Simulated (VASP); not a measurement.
AgCl: single point with HSE06

The system is AgCl.

```
Ag Cl
1.0
     3.42910    0.00000    0.00000
     0.00000    3.42910    0.00000
     0.00000    0.00000    3.42910
Ag Cl
1 1
Direct
  0.00000 0.00000 0.00000
  0.50000 0.50000 0.50000
```

```
Program             : VASP 6.6.1
Task                : single point
Functional          : HSE06
Potentials or basis : VASP PAW PBE potentials, release 64 (Ag, Cl)
Cutoff              : 520 eV
k mesh              : 4 × 4 × 4
Occupations         : fermi-dirac, width 0.02 eV
Spin                : no spin polarisation
```

| Quantity | Value |
| --- | --- |
| Pressure | -0.2 GPa |
| Band gap on the k mesh | 1.99 eV (least direct gap 3.46 eV) |

Levels at points of the mesh, in eV from the valence-band top:
```csv
k point,band 6,band 7,band 8,band 9,band 10,band 11,band 12,band 13
"(0.00, 0.00, 0.00)",-2.33,-1.47,-1.47,-1.47,1.99,10.85,10.85,15.63
"(0.50, 0.00, 0.00)",-2.28,-1.82,0.00,0.00,6.32,7.29,10.85,11.65
"(0.50, 0.50, 0.00)",-2.62,-2.62,-1.97,-0.79,4.24,10.66,10.66,12.12
"(0.50, 0.50, 0.50)",-1.94,-0.32,-0.32,-0.32,6.14,6.14,6.14,8.77
```

Run time: 5.7 min on 1 thread of AMD EPYC 9755 128-Core Processor (shared host), peak memory 0.23 GiB.

Caveat: the k points lie up to 0.46 Å⁻¹ apart; the structure was generated, so it needn't be the stable form of AgCl; the PAW data sets were made with another functional, which shifts forces and pressure a little. A k mesh can miss the band edges.
